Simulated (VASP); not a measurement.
Set up this calculation in VASP 6.6.1, as the native input.

```
Task                   : single point
Functional             : PBE
Potentials or basis    : VASP PAW PBE potentials, release 64 (S, Ta_pv)
Cutoff                 : 400 eV
k mesh                 : 12 × 12 × 1
Occupations            : gaussian, width 0.04 eV
Spin                   : no spin polarisation
Dipole correction      : yes
Further INCAR settings : ALGO = Normal; EDIFF = 1e-06; NBANDS = 18; NELMDL = -8
```

The structure of TaS2 lies in POSCAR:

```
TaS2
1.0
    3.2901700926      0.0000000000      0.0000000000
   -1.6450850463      2.8493708830      0.0000000000
    0.0000000000      0.0000000000     25.9000000000
S Ta
2 1
Direct
    0.6666666667      0.3333333333      0.2999020870
    0.6666666667      0.3333333333      0.4213246227
    0.3333333333      0.6666666667      0.3606518301
```

The input as run:

INCAR

```
SYSTEM = TaS2
  ALGO = Normal
  DIPOL = 0.5 0.5 0.361
  EDIFF = 1E-6
  ENCUT = 400
  GGA = PE
  GGA_COMPAT = .FALSE.
  IDIPOL = 3
  ISIF = 2
  ISMEAR = 0
  LASPH = .TRUE.
  LCHARG = .FALSE.
  LDIPOL = .TRUE.
  LREAL = .FALSE.
  LWAVE = .FALSE.
  NBANDS = 18
  NELM = 120
  NELMDL = -8
  PREC = Accurate
  SIGMA = 0.04
```

KPOINTS

```
k-points
0
G
  12 12 1
  0 0 0
```

Potentials or basis: VASP PAW PBE potentials, release 64 (S, Ta_pv).

Launch:

```bash
$ cat potpaw_PBE.64/S/POTCAR potpaw_PBE.64/Ta_pv/POTCAR > POTCAR
$ mpirun -np 1 vasp_std > vasp.out
```

Results of the run:

| Quantity | Value |
| --- | --- |
| Largest force | 0.146 eV/Å |
| Band gap on the k mesh | zero (an odd number of electrons rules out a gap without spin polarisation) |

Caveat: spin-orbit coupling is left out, which moves the levels of the heavy elements; an odd number of electrons without spin polarisation forces a metal; a magnetic or distorted state may lie lower.

Wall time 120 s on 1 thread of Intel(R) Xeon(R) Processor (Emerald Rapids), with other jobs on the host, peak memory 0.32 GiB.
